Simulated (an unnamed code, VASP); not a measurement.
# Cs2Ba: VASP beside the unnamed code

```
Cs Ba
1.0
     0.00000    4.14420    4.14420
     4.14420    0.00000    4.14420
     4.14420    4.14420    0.00000
Cs Ba
2 1
Direct
  0.75000 0.75000 0.75000
  0.25000 0.25000 0.25000
  0.00000 0.00000 0.00000
```

Alike in both runs: task relaxation of cell and atoms; functional PBE; k mesh 4 × 4 × 4; occupations gaussian, width 0.1 eV; no spin polarisation.

```csv
,VASP,unnamed code
version,VASP 6.6.1,unnamed code
potentials or method,"VASP PAW PBE potentials, release 64 (Cs_sv, Ba_sv), cutoff 600 eV","scalar-relativistic, plane waves, PAW"
valence electrons in the cell,28,28
```

|  | VASP | unnamed code | unnamed code less VASP |
| --- | --- | --- | --- |
| gap on the k mesh at the Fermi level, each at its own relaxed structure (eV) | none | none | - |
| relaxed volume (Å³/atom) | 122.82 | 123.16 | +0.337 |
| relaxed length of the cell vector where the two differ most in proportion (Å) | 8.047 | 8.054 | +0.0073 |

A gap of «none» marks a metal or a gap that the smearing closes.

Neither program's run includes spin-orbit coupling. Noted on VASP's run: the volume moved by over 15 %.

Time and hardware:

|  | VASP | unnamed code |
| --- | --- | --- |
| wall time | not given | 31 s |
| run on | 1 core | 1 thread |
| processor | virtual AMD Turin | Arm Neoverse V1 |
| launch command | `mpirun -np 1 vasp_std > vasp.out` | `dft run input.yaml --threads 1 --pin off --max-ram 2048MiB --backend cpu --events-out ev --progress --plain --runs-dir out` |

Each time is that of a single run on a host shared with other jobs, which can slow it. The unnamed code's time covers its whole relaxation, of 11 steps. The unnamed code was a development build. These times show the scale of the cost.
